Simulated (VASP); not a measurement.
# Rb2GeBr6 (P1) in VASP: single point with PBE

Aim: the single point of Rb2GeBr6 with PBE.

All numbers are computed with VASP 6.6.1; they aren't measurements. Logs are shortened: lines on timing, memory, paths and dates and some standing lists are left out, and cuts for length are marked.

## Step 1: The cell of the first run

The typed cell holds 9 atoms: a = 7.448 Å, b = 7.423 Å, c = 7.468 Å, α = 60.13°, β = 60.55°, γ = 59.10°.

## Step 2: Single point, PBE

Input file INCAR:

```
SYSTEM = Rb2GeBr6
PREC = Accurate ; ENCUT = 500
EDIFF = 1E-6 ; ISMEAR = -1
SIGMA = 0.1 ; LREAL = .FALSE.
LASPH = .TRUE. ; NELM = 120
ALGO = Normal ; ISIF = 2
LWAVE = .FALSE. ; LCHARG = .FALSE.
GGA = PE ; NBANDS = 47
GGA_COMPAT = .FALSE.
```

Input file KPOINTS:

```
Automatic mesh
0
Gamma
  3 3 3
  0 0.5 0
```

Input file POSCAR:

```
Rb2GeBr6
1.0
    0.0129700000      5.2166260000      5.3155890000
    5.2117840000      0.0427200000      5.2858390000
    5.2932340000      5.2683260000     -0.0387300000
Ge Rb Br
1 2 6
Direct
    0.0149290000      0.9852580000      0.9902210000
    0.2547580000      0.2324850000      0.2458680000
    0.8111440000      0.7403480000      0.7046890000
    0.7748860000      0.1901080000      0.2028090000
    0.2262080000      0.7649660000      0.2504980000
    0.2423930000      0.7607520000      0.7108570000
    0.7011200000      0.2261660000      0.7270470000
    0.2685630000      0.2805350000      0.7608510000
    0.7156430000      0.8114830000      0.2155020000
```

Potentials or basis: VASP PAW PBE potentials, release 64 (Ge_d, Rb_sv, Br).

The run is started by

```console
> cat potpaw_PBE.64/Ge_d/POTCAR potpaw_PBE.64/Rb_sv/POTCAR potpaw_PBE.64/Br/POTCAR > POTCAR
> mpirun -np 1 vasp_std > vasp.out
```

OUTCAR:

```text
SYSTEM = Rb2GeBr6
   PREC = Accurate
   ENCUT = 500
   EDIFF = 1E-6
   ISMEAR = -1
   LREAL = .FALSE.
   LASPH = .TRUE.
   NELM = 120
   ISIF = 2
   GGA = PE

 ion  position               nearest neighbor table
   1  0.015  0.985  0.990-   4 2.20   5 2.48   9 2.56   6 2.66
   2  0.255  0.232  0.246-   9 3.24   8 3.41   6 3.50   5 3.57   4 3.58   7 3.66   5 3.86   4 3.92
                             7 3.92   6 3.97   8 4.09   9 4.10   3 4.98   3 5.08   3 5.16   3 5.31
   3  0.811  0.740  0.705-   5 3.28   6 3.32   7 3.34   8 3.39   4 3.59   9 3.78   9 3.79   4 3.95
                             8 3.99   6 4.14   7 4.21   5 4.25   2 4.98   2 5.08   2 5.16   2 5.31
   4  0.775  0.190  0.203-   1 2.20   2 3.58   3 3.59   2 3.92   3 3.95
   5  0.226  0.765  0.250-   1 2.48   3 3.28   2 3.57   2 3.86   3 4.25
   6  0.242  0.761  0.711-   1 2.66   3 3.32   2 3.50   2 3.97   3 4.14
   7  0.701  0.226  0.727-   3 3.34   2 3.66   2 3.92   3 4.21
   8  0.269  0.281  0.761-   3 3.39   2 3.41   3 3.99   2 4.09
   9  0.716  0.811  0.216-   1 2.56   2 3.24   3 3.78   3 3.79   2 4.10

  LATTYP: Found a triclinic cell.
 ALAT       =     7.4682718907
 B/A-ratio  =     1.4049697795
 C/A-ratio  =     0.9972508773
 COS(alpha) =     0.0033862408
 COS(beta)  =     0.4916361972
 COS(gamma) =     0.7151008380

  Lattice vectors:

 A1 = (  -5.2932340000,  -5.2683260000,   0.0387300000)
 A2 = ( -10.4920480000,  -0.0944200000,   0.0684800000)
 A3 = (  -0.0129700000,  -5.2166260000,  -5.3155890000)

Analysis of symmetry for initial positions (statically):
=====================================================================
 Subroutine PRICEL returns:
 Original cell was already a primitive cell.

 Routine SETGRP: Setting up the symmetry group for a
 triclinic supercell.

 Subroutine GETGRP returns: Found  1 space group operations
 (whereof  1 operations were pure point group operations)
 out of a pool of  2 trial point group operations.

The static configuration has the point symmetry C_1 .

Analysis of symmetry for dynamics (positions and initial velocities):
=====================================================================
 Subroutine PRICEL returns:
 Original cell was already a primitive cell.

 Routine SETGRP: Setting up the symmetry group for a
 triclinic supercell.

 Subroutine GETGRP returns: Found  1 space group operations
 (whereof  1 operations were pure point group operations)
 out of a pool of  2 trial point group operations.

The dynamic configuration has the point symmetry C_1 .

 Subroutine INISYM returns: Found  1 space group operations
 (whereof  1 operations are pure point group operations),
 and found     1 'primitive' translations

----------------------------------------------------------------------------------------

                                     Primitive cell

  volume of cell :     291.3989

  direct lattice vectors                    reciprocal lattice vectors
     0.012970000  5.216626000  5.315589000    -0.095570650  0.096709493  0.093450095
     5.211784000  0.042720000  5.285839000     0.096796180 -0.096558922  0.094525053
     5.293234000  5.268326000 -0.038730000     0.093847876  0.094836147 -0.093299523

  length of vectors
     7.447740695  7.423248035  7.468271891     0.164983015  0.166217062  0.162807001

  position of ions in fractional coordinates (direct lattice)
     0.014929000  0.985258000  0.990221000
     0.254758000  0.232485000  0.245868000
     0.811144000  0.740348000  0.704689000
     0.774886000  0.190108000  0.202809000
     0.226208000  0.764966000  0.250498000
     0.242393000  0.760752000  0.710857000
     0.701120000  0.226166000  0.727047000
     0.268563000  0.280535000  0.760851000
     0.715643000  0.811483000  0.215502000

  ion indices of the primitive-cell ions
   primitive index   ion index
                 1           1
                 2           2
                 3           3
                 4           4
                 5           5
                 6           6
                 7           7
                 8           8
                 9           9

----------------------------------------------------------------------------------------

 KPOINTS: Automatic mesh

Automatic generation of k-mesh.
 Grid dimensions read from file:
 generate k-points for:    3    3    3

 Generating k-lattice:

  Cartesian coordinates                     Fractional coordinates (reciprocal lattice)
    -0.031856883  0.032236498  0.031150032     0.333333333 -0.000000000 -0.000000000
     0.032265393 -0.032186307  0.031508351     0.000000000  0.333333333 -0.000000000
     0.031282625  0.031612049 -0.031099841    -0.000000000  0.000000000  0.333333333

  Length of vectors
     0.054994338  0.055405687  0.054269000

  Shift w.r.t. Gamma in fractional coordinates (k-lattice)
     0.000000000  0.500000000  0.000000000

 Subroutine IBZKPT returns following result:
 ===========================================

 Found     14 irreducible k-points:

 Following reciprocal coordinates:
            Coordinates               Weight
  0.000000  0.166667  0.000000      2.000000
  0.333333  0.166667 -0.000000      2.000000
 -0.333333  0.166667  0.000000      2.000000
  0.000000  0.500000  0.000000      1.000000
  0.333333  0.500000  0.000000      2.000000
 -0.000000  0.166667  0.333333      2.000000
  0.333333  0.166667  0.333333      2.000000
 -0.333333  0.166667  0.333333      2.000000
  0.000000  0.500000  0.333333      2.000000
  0.333333  0.500000  0.333333      2.000000
 -0.333333  0.500000  0.333333      2.000000
  0.000000 -0.166667  0.333333      2.000000
  0.333333 -0.166667  0.333333      2.000000
 -0.333333 -0.166667  0.333333      2.000000
   k-points           NKPTS =     14   k-points in BZ     NKDIM =     14   number of bands    NBANDS=     47
   number of dos      NEDOS =    301   number of ions     NIONS =      9
   total plane-waves  NPLWV = 157464
   dimension x,y,z NGX =    54 NGY =   54 NGZ =   54
   dimension x,y,z NGXF=   108 NGYF=  108 NGZF=  108
   ions per type =               1   2   6
   NGX,Y,Z   is equivalent  to a cutoff of  12.05, 12.09, 12.02 a.u.
   NGXF,Y,Z  is equivalent  to a cutoff of  24.11, 24.19, 24.04 a.u.
 SYSTEM =  Rb2GeBr6
   PREC   = accura    normal or accurate (medium, high low for compatibility)
   ISTART =      0    job   : 0-new  1-cont  2-samecut
   ICHARG =      2    charge: 1-file 2-atom 10-const
   ISPIN  =      1    spin polarized calculation?
   LNONCOLLINEAR =      F non collinear calculations
   LSORBIT =      F    spin-orbit coupling
   LASPH  =      T    aspherical Exc in radial PAW
   ENCUT  =  500.0 eV  36.75 Ry    6.06 a.u.  13.58 13.53 13.62*2*pi/ulx,y,z
   NELM   =    120;   NELMIN=  2; NELMDL= -5     # of ELM steps
   EDIFF  = 0.1E-05   stopping-criterion for ELM
   LREAL  =      F    real-space projection
   EDIFFG = 0.1E-04   stopping-criterion for IOM
   NSW    =      0    number of steps for IOM
   IBRION =     -1    ionic relax: 0-MD 1-quasi-New 2-CG
   NFREE  =      0    steps in history (QN), initial steepest desc. (CG)
   ISIF   =      2    stress and relaxation
   ISYM   =      2    0-nonsym 1-usesym 2-fastsym
   POTIM  = 0.5000    time-step for ionic-motion
   TEBEG  =    0.0;   TEEND  =   0.0 temperature during run
   PSTRESS=    0.0 pullay stress
   NELECT =      74.0000    total number of electrons
   NUPDOWN=      -1.0000    fix difference up-down
   EMIN   =  10.00;   EMAX   =-10.00  energy-range for DOS
   EFERMI =   0.00;   METHOD = LEGACY
   ISMEAR =    -1;   SIGMA  =   0.10  broadening in eV -4-tet -1-fermi 0-gaus
   EFERMI_NEDOS =   21; number of points for ismear=-14 and -15
   IALGO  =     38    algorithm
   IMIX   =      4    mixing-type and parameters
     AMIX     =   0.40;   BMIX     =  1.00
     AMIX_MAG =   1.60;   BMIX_MAG =  1.00
  volume/ion in A,a.u.               =      32.38       218.50
  Fermi-wavevector in a.u.,A,eV,Ry     =   1.036707  1.959093 14.623023  1.074762
  Thomas-Fermi vector in A             =   2.171111
   LORBIT       =      0    0 simple, 1 ext, 2 COOP (PROOUT), +10 PAW based schemes
   GGA     = PE    functional components
   LHFCALC =     F    Hartree Fock is set to
   AEXX    =    0.0000 exact exchange contribution
   IVDW    =     0    specifies the selected vdW correction
   LEPSILON=     F    determine dielectric tensor
   LRPA    =     F    only Hartree local field effects (RPA)
 non-spin polarized calculation
  energy-cutoff  :      500.00
  volume of cell :      291.40
 maximum number of plane-waves:      7416
 NGX is ok and might be reduce to    54
   NGX = 27   NGY = 27   NGZ = 27

 number of electron      74.0000010 magnetization

 Free energy of the ion-electron system (eV)
  ---------------------------------------------------
  ext. energy  EPLUGINS =         0.00000000
  ---------------------------------------------------
  free energy    TOTEN  =       -23.83537945 eV

  energy without entropy =      -23.76296964  energy(sigma->0) =      -23.79917454

 E-fermi :   0.6242     XC(G=0):  -8.1055

 val. band max:        0.5101040083   @ k =   0.0000   0.1667   0.0000
 cond. band min:       0.8170154057   @ k =   0.0000   0.5000   0.0000
 fundamental gap:      0.3069113973
 Fermi energy:         0.6242184654

 k-point     1 :       0.0000    0.1667    0.0000
  band No.  band energies     occupation
      1     -25.0460      2.00000
      2     -24.9433      2.00000
      3     -24.5302      2.00000
      4     -24.5061      2.00000
      5     -24.4912      2.00000
      6     -24.4683      2.00000
[... 39 lines left out ...]
     46       7.0608      0.00000
     47       7.3162      0.00000

 k-point     2 :       0.3333    0.1667   -0.0000
  band No.  band energies     occupation
      1     -25.0460      2.00000
      2     -24.9433      2.00000
      3     -24.5302      2.00000
      4     -24.5061      2.00000
      5     -24.4912      2.00000
      6     -24.4683      2.00000
[... 592 lines left out ...]
 k-point    14 :      -0.3333   -0.1667    0.3333
  band No.  band energies     occupation
      1     -25.0460      2.00000
      2     -24.9432      2.00000
      3     -24.5302      2.00000
      4     -24.5061      2.00000
      5     -24.4912      2.00000
      6     -24.4683      2.00000
[... 39 lines left out ...]
     46       7.5283      0.00000
     47       7.6922      0.00000

------------------------ aborting loop because EDIFF is reached ----------------------------------------

  FORCE on cell =-STRESS in cart. coord.  units (eV):
  Direction    XX          YY          ZZ          XY          YZ          ZX
  --------------------------------------------------------------------------------------
  -------------------------------------------------------------------------------------
  Total        9.8197947      3.4223030      3.4165188     -2.5519694     -0.4483017      1.5797902
  in kB       53.9914706     18.8166022     18.7847995    -14.0313095     -2.4648650      8.6860468
  external PRESSURE =      30.5309574 kB  Pullay stress =       0.0000000 kB

 VOLUME and BASIS-vectors are now :
 -----------------------------------------------------------------------------
  energy-cutoff  :      500.00
  volume of cell :      291.40
      direct lattice vectors                 reciprocal lattice vectors
     0.012970000  5.216626000  5.315589000    -0.095570650  0.096709493  0.093450095
     5.211784000  0.042720000  5.285839000     0.096796180 -0.096558922  0.094525053
     5.293234000  5.268326000 -0.038730000     0.093847876  0.094836147 -0.093299523

 POSITION                                       TOTAL-FORCE (eV/Angst)
 -----------------------------------------------------------------------------------
     10.37662      5.33678      5.24892        -2.398993     -0.432201      0.036168
      2.51640      2.63422      2.57354         0.351191     -0.236930      0.039074
      7.59914      7.97559      8.19778         0.211184     -0.200799     -0.559505
      2.07437      5.11888      5.11600         4.046070     -0.572639      1.058487
      5.31572      2.53243      5.23621        -1.007989      0.013762      0.135064
      7.73075      5.04200      5.28214         0.904316      0.509322      0.314694
      5.03625      7.49746      4.89418        -0.004561      0.675668      1.001598
      5.49293      5.42139      2.88097        -0.631744     -0.431174     -1.337392
      5.37926      4.90324      8.08509        -1.469474      0.674992     -0.688189
 -----------------------------------------------------------------------------------
    total drift:                               -0.000150     -0.000546     -0.000019

  FREE ENERGIE OF THE ION-ELECTRON SYSTEM (eV)
  ---------------------------------------------------
  free  energy   TOTEN  =       -23.8353794473 eV

  energy  without entropy=      -23.7629696362  energy(sigma->0) =      -23.79917454
```

Wall time 9.8 min (1 thread of Intel Xeon 8259CL, shared host); peak memory 0.47 GiB.

What came out:

- Free energy: -23.8354 eV
- Pressure: 3.1 GPa
- Largest force: 4.221 eV/Å

Forces on the atoms (eV/Å):
```
Ge  -2.399 -0.432  0.036
Rb   0.351 -0.237  0.039
Rb   0.211 -0.201 -0.560
Br   4.046 -0.573  1.058
Br  -1.008  0.014  0.135
Br   0.904  0.509  0.315
Br  -0.005  0.676  1.002
Br  -0.632 -0.431 -1.337
Br  -1.469  0.675 -0.688
```

Caveat: forces of over 1 eV/Å act on the atoms, so gaps and moduli don't describe the material at rest.
